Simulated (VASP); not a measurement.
# TiOs3 (Pm-3m) in VASP: further runs, part 2 of 2

VASP 6.6.1. Earlier steps stand in the parts before.

### 3 Relaxation of cell and atoms, PBEsol

Contents of INCAR:

```
PREC     = Accurate       # precision mode
ENCUT    = 600            # plane-wave cutoff, eV
EDIFF    = 1E-7           # SCF threshold, eV
ISMEAR   = -1             # smearing method
SIGMA    = 0.05           # smearing width, eV
LREAL    = False          # projectors in reciprocal space
LASPH    = True           # aspherical terms in the spheres
NELM     = 120            # most SCF steps
ALGO     = Normal         # electronic algorithm
ISIF     = 3              # what is computed and relaxed
LWAVE    = False          # write WAVECAR
LCHARG   = False          # write CHGCAR
GGA      = PS             # functional
IBRION   = 2              # ionic algorithm
NSW      = 80             # ionic steps
EDIFFG   = -0.03          # ionic threshold
GGA_COMPAT= False        
NELMIN   = 4
```

Contents of KPOINTS:

```
Automatic mesh
0
Gamma
  7 7 7
```

Contents of POSCAR:

```
TiOs3
1.0
    3.8437574451      0.0000000000      0.0000000000
    0.0000000000      3.8437574451      0.0000000000
    0.0000000000      0.0000000000      3.8437574451
Ti Os
1 3
Direct
    0.0000000000      0.0000000000      0.0000000000
    0.0000000000      0.5000000000      0.5000000000
    0.5000000000      0.0000000000      0.5000000000
    0.5000000000      0.5000000000      0.0000000000
```

Potentials or basis: VASP PAW PBE potentials, release 64 (Ti_sv, Os).

The run is started by

```sh
> cat potpaw_PBE.64/Ti_sv/POTCAR potpaw_PBE.64/Os/POTCAR > POTCAR
> mpirun -np 1 vasp_std > vasp.out
```

OUTCAR:

```text
PREC = Accurate
   ENCUT = 600
   EDIFF = 1E-7
   ISMEAR = -1
   LREAL = False
   LASPH = True
   NELM = 120
   ISIF = 3
   GGA = PS
   IBRION = 2
   NSW = 80
   EDIFFG = -0.03
   NELMIN = 4

 ion  position               nearest neighbor table
   1  0.000  0.000  0.000-   2 2.72   3 2.72   4 2.72   2 2.72   3 2.72   2 2.72   4 2.72   2 2.72
                             3 2.72   4 2.72   3 2.72   4 2.72
   2  0.000  0.500  0.500-   1 2.72   3 2.72   4 2.72   1 2.72   4 2.72   1 2.72   3 2.72   1 2.72
                             3 2.72   4 2.72   4 2.72   3 2.72
   3  0.500  0.000  0.500-   1 2.72   2 2.72   4 2.72   1 2.72   4 2.72   2 2.72   4 2.72   4 2.72
                             1 2.72   2 2.72   1 2.72   2 2.72
   4  0.500  0.500  0.000-   1 2.72   2 2.72   3 2.72   2 2.72   3 2.72   1 2.72   3 2.72   3 2.72
                             1 2.72   2 2.72   2 2.72   1 2.72

  LATTYP: Found a simple cubic cell.
 ALAT       =     3.8437574451

  Lattice vectors:

 A1 = (   3.8437574451,   0.0000000000,   0.0000000000)
 A2 = (   0.0000000000,   3.8437574451,   0.0000000000)
 A3 = (   0.0000000000,   0.0000000000,   3.8437574451)

Analysis of symmetry for initial positions (statically):
=====================================================================
 Subroutine PRICEL returns:
 Original cell was already a primitive cell.

 Routine SETGRP: Setting up the symmetry group for a
 simple cubic supercell.

 Subroutine GETGRP returns: Found 48 space group operations
 (whereof 48 operations were pure point group operations)
 out of a pool of 48 trial point group operations.

The static configuration has the point symmetry O_h .

Analysis of symmetry for dynamics (positions and initial velocities):
=====================================================================
 Subroutine PRICEL returns:
 Original cell was already a primitive cell.

 Routine SETGRP: Setting up the symmetry group for a
 simple cubic supercell.

 Subroutine GETGRP returns: Found 48 space group operations
 (whereof 48 operations were pure point group operations)
 out of a pool of 48 trial point group operations.
[... 110 lines left out ...]
   PSTRESS=    0.0 pullay stress
   NELECT =      36.0000    total number of electrons
   NUPDOWN=      -1.0000    fix difference up-down
   EMIN   =  10.00;   EMAX   =-10.00  energy-range for DOS
   EFERMI =   0.00;   METHOD = LEGACY
   ISMEAR =    -1;   SIGMA  =   0.05  broadening in eV -4-tet -1-fermi 0-gaus
   EFERMI_NEDOS =   21; number of points for ismear=-14 and -15
   IALGO  =     38    algorithm
   IMIX   =      4    mixing-type and parameters
     AMIX     =   0.40;   BMIX     =  1.00
     AMIX_MAG =   1.60;   BMIX_MAG =  1.00
  volume/ion in A,a.u.               =      14.20        95.81
  Fermi-wavevector in a.u.,A,eV,Ry     =   1.406327  2.657573 26.909004  1.977756
  Thomas-Fermi vector in A             =   2.528699
   LORBIT       =      0    0 simple, 1 ext, 2 COOP (PROOUT), +10 PAW based schemes
   GGA     = PS    functional components
   LHFCALC =     F    Hartree Fock is set to
   AEXX    =    0.0000 exact exchange contribution
   IVDW    =     0    specifies the selected vdW correction
   LEPSILON=     F    determine dielectric tensor
   LRPA    =     F    only Hartree local field effects (RPA)
 conjugate gradient relaxation of ions
 non-spin polarized calculation
  energy-cutoff  :      600.00
  volume of cell :       56.79
 maximum number of plane-waves:      1907
 NGX is ok and might be reduce to    32

--------------------------------------- Ionic step        1  -------------------------------------------

 number of electron      36.0000004 magnetization

 Free energy of the ion-electron system (eV)
  ---------------------------------------------------
  ext. energy  EPLUGINS =         0.00000000
  ---------------------------------------------------
  free energy    TOTEN  =       -45.58729318 eV

  energy without entropy =      -45.54184540  energy(sigma->0) =      -45.56456929

------------------------ aborting loop because EDIFF is reached ----------------------------------------

  FORCE on cell =-STRESS in cart. coord.  units (eV):
  Direction    XX          YY          ZZ          XY          YZ          ZX
  --------------------------------------------------------------------------------------
  -------------------------------------------------------------------------------------
  Total        0.1248836      0.1248836      0.1248836      0.0000000     -0.0000000     -0.0000000
  in kB        3.5232874      3.5232874      3.5232874      0.0000000     -0.0000000     -0.0000000
  external PRESSURE =       3.5232874 kB  Pullay stress =       0.0000000 kB
[... 63 lines left out ...]
--------------------------------------- Ionic step        3  -------------------------------------------

 number of electron      36.0000004 magnetization

 Free energy of the ion-electron system (eV)
  ---------------------------------------------------
  ext. energy  EPLUGINS =         0.00000000
  ---------------------------------------------------
  free energy    TOTEN  =       -45.58735803 eV

  energy without entropy =      -45.54184066  energy(sigma->0) =      -45.56459934

 E-fermi :   8.9186     XC(G=0): -13.7126

 val. band max:        8.8689263523   @ k =   0.2857   0.2857   0.1429
 cond. band min:       8.9365781661   @ k =   0.4286   0.0000   0.0000
 fundamental gap:      0.0676518138
 Fermi energy:         8.9186305532

 k-point     1 :       0.0000    0.0000    0.0000
  band No.  band energies     occupation
      1     -47.1454      2.00000
      2     -23.5272      2.00000
      3     -23.5272      2.00000
      4     -23.5272      2.00000
      5      -0.5960      2.00000
      6       2.2661      2.00000
[... 520 lines left out ...]
  FREE ENERGIE OF THE ION-ELECTRON SYSTEM (eV)
  ---------------------------------------------------
  free  energy   TOTEN  =       -45.5873580331 eV

  energy  without entropy=      -45.5418406559  energy(sigma->0) =      -45.56459934

 reached required accuracy - stopping structural energy minimisation
```

OSZICAR:

```text
N       E                     dE             d eps       ncg     rms          rms(c)
DAV:   1     0.385726634803E+03    0.38573E+03   -0.18603E+04   880   0.196E+03
DAV:   2    -0.254122193996E+01   -0.38827E+03   -0.37788E+03   892   0.579E+02
DAV:   3    -0.466169421775E+02   -0.44076E+02   -0.42000E+02  1430   0.156E+02
[... 30 lines left out ...]
DAV:   6    -0.455873446323E+02   -0.18911E-04   -0.37334E-05  1388   0.300E-02    0.190E-02
DAV:   7    -0.455873570783E+02   -0.12446E-04   -0.24260E-05  1252   0.336E-02    0.269E-03
DAV:   8    -0.455873576529E+02   -0.57460E-06   -0.52564E-06  1234   0.125E-02    0.519E-03
DAV:   9    -0.455873579837E+02   -0.33080E-06   -0.46317E-07   886   0.510E-03    0.281E-03
DAV:  10    -0.455873580331E+02   -0.49416E-07   -0.16463E-07   746   0.357E-03
   3 F= -.45587358E+02 E0= -.45564599E+02  d E =-.648496E-04
```

It took 60 s on 1 thread of Intel Xeon 8481C, shared host; peak memory 0.2 GiB.

What came out:

```
Free energy                           : -45.5874 eV
Relaxed volume                        : 14.21 Å³/atom
Relaxed cell                          : a = 3.845 Å, b = 3.845 Å, c = 3.845 Å, α = 90.00°, β = 90.00°, γ = 90.00°
Space group after relaxing (to 0.1 Å) : Pm-3m (No. 221)
Energy gained by relaxing             : 0.0 meV/atom
Ionic steps                           : 3
Pressure after relaxing               : 0.0 GPa
Band gap on the k mesh                : zero (bands 18 and 19 overlap by 3.64 eV)
```

Final structure:
```cif
data_structure
_symmetry_space_group_name_H-M 'P 1'
_symmetry_Int_Tables_number 1
_cell_length_a 3.8451
_cell_length_b 3.8451
_cell_length_c 3.8451
_cell_angle_alpha 90.000
_cell_angle_beta 90.000
_cell_angle_gamma 90.000
_cell_volume 56.85
loop_
_atom_site_label
_atom_site_type_symbol
_atom_site_fract_x
_atom_site_fract_y
_atom_site_fract_z
_atom_site_occupancy
Ti1 Ti 0.00000 0.00000 0.00000 1
Os1 Os 0.00000 0.50000 0.50000 1
Os2 Os 0.50000 0.00000 0.50000 1
Os3 Os 0.50000 0.50000 0.00000 1
```

Levels at points of the mesh, in eV from the Fermi level:
| k point | band 15 | band 16 | band 17 | band 18 | band 19 | band 20 | band 21 | band 22 |
| --- | --- | --- | --- | --- | --- | --- | --- | --- |
| (0.00, 0.00, 0.00) | 1.06 | 1.06 | 2.91 | 3.10 | 3.10 | 3.10 | 3.58 | 3.58 |

Caveat: the PAW data sets were made with another functional, which shifts forces and pressure a little; spin-orbit coupling is left out, which moves the levels of the heavy elements.

### 4 Relaxation of cell and atoms, PBEsol

This run uses another cell than the first one, of 14.72 Å³/atom.

Contents of INCAR:

```
ALGO = Normal ; EDIFF = 1E-7
EDIFFG = -0.03 ; ENCUT = 600
GGA = PS ; GGA_COMPAT = F
IBRION = 2 ; ISIF = 3
ISMEAR = -1 ; LASPH = T
LCHARG = F ; LREAL = F
LWAVE = F ; NELM = 120
NELMIN = 4 ; NSW = 80
PREC = Accurate ; SIGMA = 0.05
```

Contents of KPOINTS:

```
k-points
0
Gamma
  6 6 6
```

Contents of POSCAR:

```
TiOs3
1.0
    3.8900000000      0.0000000000      0.0000000000
    0.0000000000      3.8900000000      0.0000000000
    0.0000000000      0.0000000000      3.8900000000
Ti Os
1 3
Direct
    0.0000000000      0.0000000000      0.0000000000
    0.0000000000      0.5000000000      0.5000000000
    0.5000000000      0.0000000000      0.5000000000
    0.5000000000      0.5000000000      0.0000000000
```

The run is started by

```sh
> cat potpaw_PBE.64/Ti_sv/POTCAR potpaw_PBE.64/Os/POTCAR > POTCAR
> mpirun -np 1 vasp_std > vasp.out
```

Run time: 80 s. Hardware: 1 thread of Intel Xeon 8481C, shared host; peak memory 0.21 GiB.

Results (log left out):

- Free energy: -45.6494 eV
- Relaxed volume: 14.21 Å³/atom
- Relaxed cell: a = 3.845 Å, b = 3.845 Å, c = 3.845 Å, α = 90.00°, β = 90.00°, γ = 90.00°
- Space group after relaxing (to 0.1 Å): Pm-3m (No. 221)
- Energy gained by relaxing: 17.9 meV/atom
- Ionic steps: 4
- Pressure after relaxing: -0.1 GPa
- Band gap on the k mesh: zero (bands 18 and 19 overlap by 3.98 eV)

Step by step:
| step | energy change (eV) | largest force (eV/Å) | pressure (GPa) | volume (Å³) |
| --- | --- | --- | --- | --- |
| 1 | 0.0000 | 0.0000 | -10.97 | 58.86 |
| 2 | 0.8010 | 0.0000 | 50.56 | 50.69 |
| 3 | -0.0715 | 0.0000 | -0.57 | 56.94 |
| 4 | -0.0716 | 0.0000 | -0.10 | 56.86 |

Final structure:
```yaml
crystal:
  lattice:
    - [3.84524, 0.00000, 0.00000]
    - [0.00000, 3.84524, 0.00000]
    - [0.00000, 0.00000, 3.84524]
  atoms:
    - { symbol: Ti, position: [0.00000, 0.00000, 0.00000] }
    - { symbol: Os, position: [0.00000, 0.50000, 0.50000] }
    - { symbol: Os, position: [0.50000, 0.00000, 0.50000] }
    - { symbol: Os, position: [0.50000, 0.50000, 0.00000] }
```

Levels at points of the mesh, in eV from the Fermi level:
```
           k point  band 14  band 15  band 16  band 17  band 18  band 19  band 20  band 21  band 22
(0.00, 0.00, 0.00)    -1.56     1.02     1.02     2.88     3.07     3.07     3.07     3.54     3.54
(0.50, 0.00, 0.00)    -2.76    -1.58    -1.26    -0.23    -0.19    -0.19     1.55     1.55     1.56
(0.50, 0.50, 0.00)    -2.73    -2.56    -1.10    -0.96    -0.96    -0.91     0.27     0.49     1.88
(0.50, 0.50, 0.50)    -1.80    -0.89    -0.89     0.07     0.63     0.63     0.63     2.88     2.88
```

Caveat: the PAW data sets were made with another functional, which shifts forces and pressure a little; spin-orbit coupling is left out, which moves the levels of the heavy elements.

### 5 Summary

| task | cell | k mesh | gap on the mesh (eV) | pressure (GPa) | relaxed volume (Å³/atom) |
| --- | --- | --- | --- | --- | --- |
| single point | a = 3.844 Å, 4 atoms | 7 × 7 × 7 | none | 0.3 | - |
| relaxation of cell and atoms | relaxed from a = 3.844 Å, 4 atoms | 7 × 7 × 7 | none | 0.0 | 14.21 |
| relaxation of cell and atoms | relaxed from a = 3.890 Å, 4 atoms | 6 × 6 × 6 | none | -0.1 | 14.21 |

Alike in all rows: level PBEsol; potentials or basis VASP PAW PBE potentials, release 64 (Ti_sv, Os); no spin polarisation; cutoff (eV) 600; smearing fermi-dirac 0.05 eV.

Caveats: the PAW data sets were made with another functional, which shifts forces and pressure a little; spin-orbit coupling is left out, which moves the levels of the heavy elements.

Absolute energies hang on the potentials; compare differences alone.

The gap in the log of VASP goes by the Fermi energy; the results here count the filled bands.